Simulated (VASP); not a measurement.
## NaF: vibrations by perturbation theory with PBEsol

Crystal: NaF.

```
Na F
1.0
     0.00000    2.16812    2.16812
     2.16812    0.00000    2.16812
     2.16812    2.16812    0.00000
Na F
1 1
Cartesian
  0.0000 0.0000 0.0000
  2.1681 2.1681 2.1681
```

```yaml
Program: VASP 6.6.1
Task: vibrations by perturbation theory
Functional: PBEsol
Potentials_or_basis: VASP PAW PBE potentials, release 64 (Na_pv, F)
Cutoff: 600 eV
k_mesh: 10 × 10 × 10
Occupations: gaussian, width 0.01 eV
Spin: no spin polarisation
Dipole_correction: no
Further_INCAR_settings: ALGO = Normal; EDIFF = 1e-08; IBRION = 8; NSW = 1
```

```json
{
  "Electronic dielectric tensor (diagonal)": "1.93",
  "Born charges (mean of the diagonal)": "Na +0.97; F -0.97 e",
  "Highest phonon frequency at Γ, LO-TO splitting left out": "370 cm⁻¹"
}
```

Phonon frequencies in cm⁻¹ (negative: imaginary):
```
              q point        frequencies
(0.000, 0.000, 0.000)  0 0 0 370 370 370
```

Electronic dielectric tensor:
```
1.93 0.00 0.00
0.00 1.93 0.00
0.00 0.00 1.93
```

Born effective charge tensors (e):
atom 1, Na
```
0.97 0.00 0.00
0.00 0.97 0.00
0.00 0.00 0.97
```
atom 2, F
```
-0.97  0.00  0.00
 0.00 -0.97  0.00
 0.00  0.00 -0.97
```

Run time: 2.3 min on 1 thread of Intel Xeon 8481C, on a shared host, peak memory 0.2 GiB.

Caveat: the cell stands under pressure or tension, which shifts response properties.
